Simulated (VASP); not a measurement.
# V (Im-3m) in VASP: further runs

Runs on V. Level: PBE. Tasks: single point, relaxation of cell and atoms.

All numbers are computed with VASP 6.6.1; they aren't measurements. Logs are shortened: lines on timing, memory, paths and dates and some standing lists are left out, and cuts for length are marked.

## 1. The cell of the first run

Symmetry: Im-3m, No. 229, cubic system. Conventional cell: a = 3.001 Å, b = 3.001 Å, c = 3.001 Å, α = 90.00°, β = 90.00°, γ = 90.00°. V (site symmetry m-3m) has 14 V at 2.60 to 3.00 Å within 3.4 Å.

## 2. Single point, PBE

File INCAR:

```
  PREC = Accurate
  ENCUT = 500
  EDIFF = 1E-6
  ISMEAR = 0
  SIGMA = 0.1
  LREAL = F
  LASPH = T
  NELM = 120
  ALGO = Normal
  ISIF = 2
  LWAVE = F
  LCHARG = F
  GGA = PE
  NBANDS = 12
  GGA_COMPAT = F
```

File KPOINTS:

```
Automatic mesh
0
Gamma
  10 10 10
```

File POSCAR:

```
V
1.0
   -1.5006654680      1.5006654680      1.5006654680
    1.5006654680     -1.5006654680      1.5006654680
    1.5006654680      1.5006654680     -1.5006654680
V
1
Direct
    0.0000000000      0.0000000000      0.0000000000
```

Potentials or basis: VASP PAW PBE potentials, release 64 (V_sv).

Command:

```
$ cat potpaw_PBE.64/V_sv/POTCAR > POTCAR
$ mpirun -np 1 vasp_std > vasp.out
```

OUTCAR:

```text
PREC = Accurate
   ENCUT = 500
   EDIFF = 1E-6
   ISMEAR = 0
   LREAL = F
   LASPH = T
   NELM = 120
   ISIF = 2
   GGA = PE

 ion  position               nearest neighbor table
   1  0.000  0.000  0.000-

  LATTYP: Found a body centered cubic cell.
 ALAT       =     3.0013309360

  Lattice vectors:

 A1 = (  -1.5006654680,   1.5006654680,   1.5006654680)
 A2 = (   1.5006654680,  -1.5006654680,   1.5006654680)
 A3 = (   1.5006654680,   1.5006654680,  -1.5006654680)

Analysis of symmetry for initial positions (statically):
=====================================================================
 Subroutine PRICEL returns:
 Original cell was already a primitive cell.

 Routine SETGRP: Setting up the symmetry group for a
 body centered cubic supercell.

 Subroutine GETGRP returns: Found 48 space group operations
 (whereof 48 operations were pure point group operations)
 out of a pool of 48 trial point group operations.

The static configuration has the point symmetry O_h .

Analysis of symmetry for dynamics (positions and initial velocities):
=====================================================================
 Subroutine PRICEL returns:
 Original cell was already a primitive cell.

 Routine SETGRP: Setting up the symmetry group for a
 body centered cubic supercell.

 Subroutine GETGRP returns: Found 48 space group operations
 (whereof 48 operations were pure point group operations)
 out of a pool of 48 trial point group operations.

The dynamic configuration has the point symmetry O_h .

 Subroutine INISYM returns: Found 48 space group operations
 (whereof 48 operations are pure point group operations),
 and found     1 'primitive' translations

----------------------------------------------------------------------------------------

                                     Primitive cell

  volume of cell :      13.5180

  direct lattice vectors                    reciprocal lattice vectors
    -1.500665468  1.500665468  1.500665468     0.000000000  0.333185517  0.333185517
     1.500665468 -1.500665468  1.500665468     0.333185517  0.000000000  0.333185517
     1.500665468  1.500665468 -1.500665468     0.333185517  0.333185517  0.000000000

  length of vectors
     2.599228836  2.599228836  2.599228836     0.471195477  0.471195477  0.471195477

  position of ions in fractional coordinates (direct lattice)
     0.000000000  0.000000000  0.000000000

  ion indices of the primitive-cell ions
   primitive index   ion index
                 1           1

----------------------------------------------------------------------------------------

 KPOINTS: Automatic mesh

Automatic generation of k-mesh.
 Grid dimensions read from file:
 generate k-points for:   10   10   10

 Generating k-lattice:

  Cartesian coordinates                     Fractional coordinates (reciprocal lattice)
     0.000000000  0.033318552  0.033318552     0.100000000  0.000000000  0.000000000
     0.033318552  0.000000000  0.033318552     0.000000000  0.100000000  0.000000000
     0.033318552  0.033318552  0.000000000     0.000000000  0.000000000  0.100000000

  Length of vectors
     0.047119548  0.047119548  0.047119548

  Shift w.r.t. Gamma in fractional coordinates (k-lattice)
     0.000000000  0.000000000  0.000000000

 Subroutine IBZKPT returns following result:
 ===========================================

 Found     47 irreducible k-points:

 Following reciprocal coordinates:
            Coordinates               Weight
  0.000000  0.000000  0.000000      1.000000
  0.100000  0.000000  0.000000     12.000000
  0.200000  0.000000  0.000000     12.000000
  0.300000  0.000000  0.000000     12.000000
  0.400000  0.000000  0.000000     12.000000
  0.500000  0.000000  0.000000      6.000000
[... 16 lines left out ...]
  0.300000  0.300000  0.100000      8.000000
 -0.300000  0.300000  0.100000     24.000000
 [... further k-points ...]
   k-points           NKPTS =     47   k-points in BZ     NKDIM =     47   number of bands    NBANDS=     12
   number of dos      NEDOS =    301   number of ions     NIONS =      1
   total plane-waves  NPLWV =   8000
   dimension x,y,z NGX =    20 NGY =   20 NGZ =   20
   dimension x,y,z NGXF=    40 NGYF=   40 NGZF=   40
   ions per type =               1
   NGX,Y,Z   is equivalent  to a cutoff of  12.79, 12.79, 12.79 a.u.
   NGXF,Y,Z  is equivalent  to a cutoff of  25.58, 25.58, 25.58 a.u.
 SYSTEM =  unknown system
   PREC   = accura    normal or accurate (medium, high low for compatibility)
   ISTART =      0    job   : 0-new  1-cont  2-samecut
   ICHARG =      2    charge: 1-file 2-atom 10-const
   ISPIN  =      1    spin polarized calculation?
   LNONCOLLINEAR =      F non collinear calculations
   LSORBIT =      F    spin-orbit coupling
   LASPH  =      T    aspherical Exc in radial PAW
   ENCUT  =  500.0 eV  36.75 Ry    6.06 a.u.   4.74  4.74  4.74*2*pi/ulx,y,z
   NELM   =    120;   NELMIN=  2; NELMDL= -5     # of ELM steps
   EDIFF  = 0.1E-05   stopping-criterion for ELM
   LREAL  =      F    real-space projection
   EDIFFG = 0.1E-04   stopping-criterion for IOM
   NSW    =      0    number of steps for IOM
   IBRION =     -1    ionic relax: 0-MD 1-quasi-New 2-CG
   NFREE  =      0    steps in history (QN), initial steepest desc. (CG)
   ISIF   =      2    stress and relaxation
   ISYM   =      2    0-nonsym 1-usesym 2-fastsym
   POTIM  = 0.5000    time-step for ionic-motion
   TEBEG  =    0.0;   TEEND  =   0.0 temperature during run
   PSTRESS=    0.0 pullay stress
   NELECT =      13.0000    total number of electrons
   NUPDOWN=      -1.0000    fix difference up-down
   EMIN   =  10.00;   EMAX   =-10.00  energy-range for DOS
   EFERMI =   0.00;   METHOD = LEGACY
   ISMEAR =     0;   SIGMA  =   0.10  broadening in eV -4-tet -1-fermi 0-gaus
   EFERMI_NEDOS =   21; number of points for ismear=-14 and -15
   IALGO  =     38    algorithm
   IMIX   =      4    mixing-type and parameters
     AMIX     =   0.40;   BMIX     =  1.00
     AMIX_MAG =   1.60;   BMIX_MAG =  1.00
  volume/ion in A,a.u.               =      13.52        91.22
  Fermi-wavevector in a.u.,A,eV,Ry     =   1.615916  3.053638 35.527314  2.611184
  Thomas-Fermi vector in A             =   2.710586
   LORBIT       =      0    0 simple, 1 ext, 2 COOP (PROOUT), +10 PAW based schemes
   GGA     = PE    functional components
   LHFCALC =     F    Hartree Fock is set to
   AEXX    =    0.0000 exact exchange contribution
   IVDW    =     0    specifies the selected vdW correction
   LEPSILON=     F    determine dielectric tensor
   LRPA    =     F    only Hartree local field effects (RPA)
 non-spin polarized calculation
 Gauss-broadening in eV      SIGMA  =   0.10
  energy-cutoff  :      500.00
  volume of cell :       13.52
 maximum number of plane-waves:       370
   NGX =  9   NGY =  9   NGZ =  9

 number of electron      12.9999990 magnetization

 Free energy of the ion-electron system (eV)
  ---------------------------------------------------
  ext. energy  EPLUGINS =         0.00000000
  ---------------------------------------------------
  free energy    TOTEN  =        -8.99543085 eV

  energy without entropy =       -8.98664083  energy(sigma->0) =       -8.99103584

 E-fermi :   9.6477     XC(G=0): -12.8916

 val. band max:        9.6198906751   @ k =   0.3000   0.0000   0.0000
 cond. band min:       9.6582647602   @ k =   0.1000   0.1000   0.0000
 fundamental gap:      0.0383740851
 Fermi energy:         9.6477003914

 k-point     1 :       0.0000    0.0000    0.0000
  band No.  band energies     occupation
      1     -54.1116      2.00000
      2     -27.4160      2.00000
      3     -27.4160      2.00000
      4     -27.4160      2.00000
      5       3.0826      2.00000
      6      10.0396      0.00000
      7      10.0396      0.00000
      8      10.0396      0.00000
      9      12.0364      0.00000
     10      12.0364      0.00000
     11      30.1247      0.00000
     12      30.1247      0.00000

 k-point     2 :       0.1000    0.0000    0.0000
  band No.  band energies     occupation
      1     -54.0933      2.00000
      2     -27.5044      2.00000
      3     -27.4432      2.00000
      4     -27.4168      2.00000
      5       3.4801      2.00000
      6       9.8739      0.00138
      7       9.9945      0.00000
      8      10.3225      0.00000
      9      11.8626      0.00000
     10      12.0484      0.00000
     11      29.3914      0.00000
     12      30.0077      0.00000

 k-point     3 :       0.2000    0.0000    0.0000
  band No.  band energies     occupation
      1     -54.0452      2.00000
      2     -27.7314      2.00000
      3     -27.5133      2.00000
      4     -27.4185      2.00000
      5       4.5551      2.00000
      6       9.4632      1.99093
      7       9.7563      0.12442
      8      11.1123      0.00000
      9      11.6811      0.00000
     10      12.1002      0.00000
     11      27.2173      0.00000
     12      29.0276      0.00000
[... 286 lines left out ...]
 k-point    23 :       0.3000    0.3000    0.1000
  band No.  band energies     occupation
      1     -53.9015      2.00000
      2     -27.9744      2.00000
      3     -27.9744      2.00000
      4     -27.6032      2.00000
      5       8.0030      2.00000
      6       8.7488      2.00000
      7       8.7488      2.00000
      8      12.3765      0.00000
      9      12.3765      0.00000
     10      18.8268      0.00000
     11      18.8268      0.00000
     12      20.7136      0.00000

 k-point    24 :      -0.3000    0.3000    0.1000
  band No.  band energies     occupation
      1     -53.9704      2.00000
      2     -27.9922      2.00000
      3     -27.6293      2.00000
      4     -27.4846      2.00000
      5       6.1323      2.00000
      6       9.2849      2.00000
      7       9.4277      1.99814
      8      11.3037      0.00000
      9      12.1450      0.00000
     10      12.6302      0.00000
     11      24.3390      0.00000
     12      27.3651      0.00000

 [... further k-points ...]

------------------------ aborting loop because EDIFF is reached ----------------------------------------

  FORCE on cell =-STRESS in cart. coord.  units (eV):
  Direction    XX          YY          ZZ          XY          YZ          ZX
  --------------------------------------------------------------------------------------
  -------------------------------------------------------------------------------------
  Total        0.0217252      0.0217252      0.0217252      0.0000000     -0.0000000     -0.0000000
  in kB        2.5749114      2.5749114      2.5749114      0.0000000     -0.0000000     -0.0000000
  external PRESSURE =       2.5749114 kB  Pullay stress =       0.0000000 kB

 VOLUME and BASIS-vectors are now :
 -----------------------------------------------------------------------------
  energy-cutoff  :      500.00
  volume of cell :       13.52
      direct lattice vectors                 reciprocal lattice vectors
    -1.500665468  1.500665468  1.500665468     0.000000000  0.333185517  0.333185517
     1.500665468 -1.500665468  1.500665468     0.333185517  0.000000000  0.333185517
     1.500665468  1.500665468 -1.500665468     0.333185517  0.333185517  0.000000000

 POSITION                                       TOTAL-FORCE (eV/Angst)
 -----------------------------------------------------------------------------------
      0.00000      0.00000      0.00000         0.000000      0.000000     -0.000000
 -----------------------------------------------------------------------------------
    total drift:                                0.000000     -0.000000      0.000000

  FREE ENERGIE OF THE ION-ELECTRON SYSTEM (eV)
  ---------------------------------------------------
  free  energy   TOTEN  =        -8.9954308486 eV

  energy  without entropy=       -8.9866408252  energy(sigma->0) =       -8.99103584
```

It took 11 s on 1 thread of Intel Xeon 8481C, shared host; peak memory 0.13 GiB.

What came out:

```
Free energy            : -8.9954 eV
Pressure               : 0.3 GPa
Band gap on the k mesh : zero (an odd number of electrons rules out a gap without spin polarisation)
```

Levels at points of the mesh, in eV from the Fermi level:
```tsv
k point	band 4	band 5	band 6	band 7	band 8	band 9
(0.00, 0.00, 0.00)	-37.06	-6.57	0.39	0.39	0.39	2.39
(0.50, 0.00, 0.00)	-37.07	-3.16	-1.13	1.64	2.39	2.74
(0.50, 0.50, 0.50)	-37.67	-2.98	-2.98	3.68	3.68	3.68
```

## 3. Relaxation of cell and atoms, PBE

File INCAR:

```
PREC = Accurate
ENCUT = 500
EDIFF = 1E-7
ISMEAR = 0
SIGMA = 0.1
LREAL = F
LASPH = T
NELM = 120
ALGO = Normal
ISIF = 3
LWAVE = F
LCHARG = F
GGA = PE
IBRION = 2
NSW = 100
EDIFFG = -0.002
GGA_COMPAT = F
NELMIN = 4
```

File KPOINTS:

```
regular mesh
0
Gamma
  20 20 20
```

POSCAR is that of step 2.

Potentials or basis: VASP PAW PBE potentials, release 64 (V_sv).

Command:

```
$ cat potpaw_PBE.64/V_sv/POTCAR > POTCAR
$ mpirun -np 1 vasp_std > vasp.out
```

Run time: 54 s. Hardware: 1 thread of Intel Xeon (Emerald Rapids), shared host; peak memory 0.16 GiB.

Results (log left out):

* Free energy: -8.9967 eV
* Relaxed volume: 13.47 Å³/atom
* Relaxed cell: a = 2.596 Å, b = 2.596 Å, c = 2.596 Å, α = 109.47°, β = 109.47°, γ = 109.47°
* Space group after relaxing (to 0.1 Å): Im-3m (No. 229)
* Energy gained by relaxing: 0.1 meV/atom
* Ionic steps: 3
* Pressure after relaxing: 0.0 GPa
* Band gap on the k mesh: zero (an odd number of electrons rules out a gap without spin polarisation)

The path:
```csv
step,energy change (eV),largest force (eV/Å),pressure (GPa),volume (Å³)
1,0.0000,0.0000,-0.68,13.52
2,0.0001,0.0000,0.87,13.41
3,-0.0001,0.0000,0.00,13.47
```

Final structure:
```
V
1.0
    -1.49881    1.49881    1.49881
     1.49881   -1.49881    1.49881
     1.49881    1.49881   -1.49881
V
1
Direct
  0.00000 0.00000 0.00000
```

Levels at points of the mesh, in eV from the Fermi level:
```csv
k point,band 4,band 5,band 6,band 7,band 8,band 9,band 10
"(0.00, 0.00, 0.00)",-37.02,-6.58,0.41,0.41,0.41,2.42,2.42
"(0.50, 0.00, 0.00)",-37.03,-3.17,-1.13,1.64,2.42,2.78,4.11
"(0.50, 0.50, 0.50)",-37.63,-2.99,-2.99,3.72,3.72,3.72,10.21
```

The gap in the log of VASP goes by the Fermi energy; the results here count the filled bands.